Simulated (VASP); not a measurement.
# CdS (F-43m) in VASP: a series of runs, part 2 of 2

VASP 6.6.1.

**5. Relaxation of cell and atoms, PBE+D3(BJ)**

File INCAR:

```
SYSTEM = CdS
  PREC = Accurate
  ENCUT = 500
  EDIFF = 1E-7
  ISMEAR = 0
  SIGMA = 0.02
  LREAL = .False.
  LASPH = .True.
  NELM = 120
  ALGO = Normal
  ISIF = 3
  LWAVE = .False.
  LCHARG = .False.
  GGA = PE
  IVDW = 12
  IBRION = 2
  NSW = 100
  EDIFFG = -0.002
  GGA_COMPAT = .False.
  NELMIN = 4
```

File KPOINTS:

```
Automatic mesh
0
Gamma
  8 8 8
  0 0 0
```

File POSCAR:

```
CdS
1.0
    0.0000000000      2.9200000000      2.9200000000
    2.9200000000      0.0000000000      2.9200000000
    2.9200000000      2.9200000000      0.0000000000
Cd S
1 1
Direct
    0.0000000000      0.0000000000      0.0000000000
    0.2500000000      0.2500000000      0.2500000000
```

Potentials or basis: VASP PAW PBE potentials, release 64 (Cd, S).

Command:

```
$ cat potpaw_PBE.64/Cd/POTCAR potpaw_PBE.64/S/POTCAR > POTCAR
$ mpirun -np 1 vasp_std > vasp.out
```

OUTCAR:

```text
SYSTEM = CdS
   PREC = Accurate
   ENCUT = 500
   EDIFF = 1E-7
   ISMEAR = 0
   LREAL = .False.
   LASPH = .True.
   NELM = 120
   ISIF = 3
   GGA = PE
   IVDW = 12
   IBRION = 2
   NSW = 100
   EDIFFG = -0.002
   NELMIN = 4
 IVDW          = 12

 ion  position               nearest neighbor table
   1  0.000  0.000  0.000-   2 2.53   2 2.53   2 2.53   2 2.53
   2  0.250  0.250  0.250-   1 2.53   1 2.53   1 2.53   1 2.53

  LATTYP: Found a face centered cubic cell.
 ALAT       =     5.8400000000

  Lattice vectors:

 A1 = (   0.0000000000,   2.9200000000,   2.9200000000)
 A2 = (   2.9200000000,   0.0000000000,   2.9200000000)
 A3 = (   2.9200000000,   2.9200000000,   0.0000000000)

Analysis of symmetry for initial positions (statically):
=====================================================================
 Subroutine PRICEL returns:
 Original cell was already a primitive cell.

 Routine SETGRP: Setting up the symmetry group for a
 face centered cubic supercell.

 Subroutine GETGRP returns: Found 24 space group operations
 (whereof 24 operations were pure point group operations)
 out of a pool of 48 trial point group operations.

The static configuration has the point symmetry T_d .

Analysis of symmetry for dynamics (positions and initial velocities):
=====================================================================
 Subroutine PRICEL returns:
 Original cell was already a primitive cell.

 Routine SETGRP: Setting up the symmetry group for a
 face centered cubic supercell.

 Subroutine GETGRP returns: Found 24 space group operations
 (whereof 24 operations were pure point group operations)
 out of a pool of 48 trial point group operations.

The dynamic configuration has the point symmetry T_d .

 Subroutine INISYM returns: Found 24 space group operations
 (whereof 24 operations are pure point group operations),
 and found     1 'primitive' translations

----------------------------------------------------------------------------------------

                                     Primitive cell

  volume of cell :      49.7942

[... 103 lines left out ...]
   ISMEAR =     0;   SIGMA  =   0.02  broadening in eV -4-tet -1-fermi 0-gaus
   EFERMI_NEDOS =   21; number of points for ismear=-14 and -15
   IALGO  =     38    algorithm
   IMIX   =      4    mixing-type and parameters
     AMIX     =   0.40;   BMIX     =  1.00
     AMIX_MAG =   1.60;   BMIX_MAG =  1.00
  volume/ion in A,a.u.               =      24.90       168.01
  Fermi-wavevector in a.u.,A,eV,Ry     =   1.166199  2.203797 18.504210  1.360021
  Thomas-Fermi vector in A             =   2.302716
   LORBIT       =      0    0 simple, 1 ext, 2 COOP (PROOUT), +10 PAW based schemes
   GGA     = PE    functional components
   LHFCALC =     F    Hartree Fock is set to
   AEXX    =    0.0000 exact exchange contribution
   IVDW    =    12    specifies the selected vdW correction
   LEPSILON=     F    determine dielectric tensor
   LRPA    =     F    only Hartree local field effects (RPA)
 conjugate gradient relaxation of ions
 non-spin polarized calculation
 Gauss-broadening in eV      SIGMA  =   0.02
  energy-cutoff  :      500.00
  volume of cell :       49.79
 maximum number of plane-waves:      1283
   NGX = 15   NGY = 15   NGZ = 15

--------------------------------------- Ionic step        1  -------------------------------------------

 number of electron      18.0000001 magnetization

 Free energy of the ion-electron system (eV)
  ---------------------------------------------------
  ext. energy  EPLUGINS =         0.00000000
  ---------------------------------------------------
  free energy    TOTEN  =        -6.12466016 eV

  energy without entropy =       -6.12466016  energy(sigma->0) =       -6.12466016

------------------------ aborting loop because EDIFF is reached ----------------------------------------

 Edisp (eV)   -0.61082

 E8    (eV) :    -0.2489
[... 111 lines left out ...]
--------------------------------------- Ionic step        4  -------------------------------------------

 number of electron      17.9999995 magnetization

 Free energy of the ion-electron system (eV)
  ---------------------------------------------------
  ext. energy  EPLUGINS =         0.00000000
  ---------------------------------------------------
  free energy    TOTEN  =        -6.13451418 eV

  energy without entropy =       -6.13451418  energy(sigma->0) =       -6.13451418

 E-fermi :   1.3216     XC(G=0):  -9.0751

 val. band max:        1.1788373648   @ k =   0.0000   0.0000   0.0000
 cond. band min:       2.2933125615   @ k =   0.0000   0.0000   0.0000
 fundamental gap:      1.1144751967
 Fermi energy:         1.3216206071

 k-point     1 :       0.0000    0.0000    0.0000
  band No.  band energies     occupation
      1     -11.0943      2.00000
      2      -6.4927      2.00000
      3      -6.4927      2.00000
      4      -6.4927      2.00000
      5      -6.0343      2.00000
      6      -6.0343      2.00000
      7       1.1788      2.00000
      8       1.1788      2.00000
      9       1.1788      2.00000
     10       2.2933      0.00000
     11       7.7283      0.00000
     12       7.7283      0.00000
     13       7.7283      0.00000
[... 354 lines left out ...]
  band No.  band energies     occupation
      1     -10.6212      2.00000
      2      -6.3350      2.00000
      3      -6.2989      2.00000
      4      -6.0582      2.00000
      5      -6.0086      2.00000
      6      -5.5589      2.00000
      7      -2.8479      2.00000
      8      -0.7059      2.00000
      9      -0.0047      2.00000
     10       5.5158      0.00000
     11       7.0122      0.00000
     12       8.3800      0.00000
     13       9.5246      0.00000

 [... further k-points ...]

------------------------ aborting loop because EDIFF is reached ----------------------------------------

 Edisp (eV)   -0.60235

 E8    (eV) :    -0.2453
[... 25 lines left out ...]
  FREE ENERGIE OF THE ION-ELECTRON SYSTEM (eV)
  ---------------------------------------------------
  free  energy   TOTEN  =        -6.7368624766 eV

  energy  without entropy=       -6.7368624766  energy(sigma->0) =       -6.73686248

 reached required accuracy - stopping structural energy minimisation
```

OSZICAR:

```text
N       E                     dE             d eps       ncg     rms          rms(c)
DAV:   1     0.105474724255E+03    0.10547E+03   -0.90245E+03   778   0.122E+03
DAV:   2    -0.209299533645E+01   -0.10757E+03   -0.10273E+03   894   0.290E+02
DAV:   3    -0.663475550672E+01   -0.45418E+01   -0.45305E+01   889   0.617E+01
[... 34 lines left out ...]
DAV:   2    -0.613451634747E+01    0.10061E-04   -0.26492E-05   834   0.846E-02    0.947E-03
DAV:   3    -0.613451503723E+01    0.13102E-05   -0.31826E-06   799   0.217E-02    0.793E-03
DAV:   4    -0.613451439577E+01    0.64145E-06   -0.17262E-07   658   0.480E-03    0.161E-03
DAV:   5    -0.613451421177E+01    0.18401E-06   -0.41695E-08   377   0.323E-03    0.593E-04
DAV:   6    -0.613451417983E+01    0.31934E-07   -0.86481E-09   377   0.125E-03
   4 F= -.67368625E+01 E0= -.67368625E+01  d E =-.138252E-02
```

Wall time 73 s (1 thread of Intel Xeon Platinum 8259CL at 2.50GHz (Skylake/Cascade Lake), shared host); peak memory 0.18 GiB.

Results:

| Item | Value |
| --- | --- |
| Free energy | -6.7369 eV |
| Relaxed volume | 25.21 Å³/atom |
| Relaxed cell | a = 4.147 Å, b = 4.147 Å, c = 4.147 Å, α = 60.00°, β = 60.00°, γ = 60.00° |
| Space group after relaxing (to 0.1 Å) | F-43m (No. 216) |
| Energy gained by relaxing | 0.7 meV/atom |
| Ionic steps | 4 |
| Pressure after relaxing | 0.0 GPa |
| Band gap on the k mesh | 1.11 eV |
| Dispersion energy per atom | -0.301 eV |

The path:
| step | energy change (eV) | largest force (eV/Å) | pressure (GPa) | volume (Å³) |
| --- | --- | --- | --- | --- |
| 1 | 0.0000 | 0.0000 | 0.74 | 49.79 |
| 2 | -0.0012 | 0.0000 | -0.27 | 50.63 |
| 3 | -0.0014 | 0.0000 | 0.02 | 50.40 |
| 4 | -0.0014 | 0.0000 | -0.01 | 50.41 |

Final structure:
```yaml
crystal:
  lattice:
    - [0.00000, 2.93205, 2.93205]
    - [2.93205, 0.00000, 2.93205]
    - [2.93205, 2.93205, 0.00000]
  atoms:
    - { symbol: Cd, position: [0.00000, 0.00000, 0.00000] }
    - { symbol: S, position: [0.25000, 0.25000, 0.25000] }
```

Levels at points of the mesh, in eV from the valence-band top:
```
           k point  band 7  band 8  band 9  band 10  band 11  band 12
(0.00, 0.00, 0.00)    0.00    0.00    0.00     1.11     6.55     6.55
(0.50, 0.00, 0.00)   -4.31   -0.73   -0.73     2.99     7.01     7.01
(0.50, 0.50, 0.00)   -3.88   -1.82   -1.82     3.58     4.33     9.17
```

**6. Overview**

```csv
task,cell,k mesh,smearing,gap on the mesh (eV),pressure (GPa)
single point,"a = 4.130 Å, angles 60.0°, 2 atoms",6 × 6 × 6,gaussian 0.1 eV,1.14,0.7
single point,"a = 4.139 Å, angles 60.0°, 2 atoms",8 × 8 × 8,gaussian 0.02 eV,1.13,0.3
relaxation of cell and atoms,"relaxed from a = 4.130 Å, angles 60.0°, 2 atoms",8 × 8 × 8,gaussian 0.02 eV,1.11,0.0
```

Alike in all rows: level PBE+D3(BJ); potentials or basis VASP PAW PBE potentials, release 64 (Cd, S); no spin polarisation; cutoff (eV) 500.

Total energies depend on the potentials used, so only differences within one code and one set of settings carry meaning.
